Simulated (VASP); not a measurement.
Here is a VASP 6.6.1 calculation.

The input INCAR:

```
ALGO = Normal
EDIFF = 1E-6
EDIFFG = -0.01
ENCUT = 600
GGA = PE
IBRION = 2
ISIF = 4
ISMEAR = 0
LASPH = T
LCHARG = F
LREAL = F
LWAVE = F
NELM = 60
NSW = 50
PREC = Accurate
SIGMA = 0.02
```

The input KPOINTS:

```
k-points
0
Gamma
  6 6 2
```

File POSCAR:

```
Zn3CdTe4
1.0
    4.2893168315      0.0000000000      0.0000000000
   -2.1446584157      3.7146573409      0.0000000000
    0.0000000000      0.0000000000     14.2316870684
Zn Cd Te
3 1 4
Direct
    0.3333333333      0.6666666667      0.5001278161
    0.6666666667      0.3333333333      0.2574446533
    0.6666666667      0.3333333333      0.7419974307
    0.3333333333      0.6666666667      0.0046784527
    0.3333333333      0.6666666667      0.1981717938
    0.3333333333      0.6666666667      0.6830070270
    0.6666666667      0.3333333333      0.4404040574
    0.6666666667      0.3333333333      0.9241687689
```

Potentials or basis: VASP PAW PBE potentials, release 64 (Zn, Cd, Te).

Run with:

```bash
$ cat potpaw_PBE.64/Zn/POTCAR potpaw_PBE.64/Cd/POTCAR potpaw_PBE.64/Te/POTCAR > POTCAR
$ mpirun -np 1 vasp_std > vasp.out
```

Q: Predict the band gap on the k mesh.

A: 1.09 eV.

Forces on the atoms (eV/Å):
```
Zn   0.000  0.000 -0.009
Zn   0.000  0.000  0.006
Zn   0.000  0.000  0.006
Cd   0.000  0.000  0.001
Te   0.000  0.000 -0.004
Te   0.000  0.000 -0.004
Te   0.000  0.000  0.008
Te   0.000  0.000 -0.004
```

Caveat: spin-orbit coupling is left out, which moves the levels of the heavy elements. A k mesh can miss the band edges.

Time and hardware: the PBE cell relaxation behind this (8 atoms in its input) needed 5.2 min of wall time on one MPI rank of Intel Xeon 6975P-C (Granite Rapids). The host was shared, so the time is rough.
